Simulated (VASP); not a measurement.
Input of a VASP 6.6.1 run:

INCAR

```
SYSTEM = Ni
  ALGO = Normal
  EDIFF = 1E-6
  ENCUT = 520
  GGA = RP
  ISIF = 2
  ISMEAR = -1
  LASPH = .TRUE.
  LCHARG = .FALSE.
  LREAL = .FALSE.
  LWAVE = .FALSE.
  NBANDS = 17
  NELM = 60
  PREC = Accurate
  SIGMA = 0.1
```

Contents of KPOINTS:

```
k-points
0
G
  16 16 9
  0 0 0
```

The input POSCAR:

```
Ni
1.0
    2.5395968404      0.0000000000      0.0000000000
   -1.2697984202      2.1993553792      0.0000000000
    0.0000000000      0.0000000000      4.1745959768
Ni
2
Direct
    0.3333333333      0.6666666667      0.2500000000
    0.6666666667      0.3333333333      0.7500000000
```

Potentials or basis: VASP PAW PBE potentials, release 64 (Ni).

Command:

```console
$ cat potpaw_PBE.64/Ni/POTCAR > POTCAR
$ mpirun -np 1 vasp_std > vasp.out
```

Problem. What does it give for the band gap on the k mesh?

Solution. Zero (band 10 reaches 8.50 eV, above the bottom of band 11 at 8.06 eV).

Problem. What does it give for the pressure?

Solution. -6.0 GPa.

Stress tensor (GPa, compression positive):
```
-5.95  0.00  0.00
 0.00 -5.95  0.00
 0.00  0.00 -6.09
```

Caveat: the PAW data sets were made with another functional, which shifts forces and pressure a little; the run has no spin polarisation. Spin polarisation is off, so any magnetic state and its effect on volume and gap are missing.

Cost: the RPBE single point behind this (2 atoms in its input) took 23 s of wall time on one MPI rank of AMD EPYC 9R45 (Zen 5). The host was shared, so the time is rough.
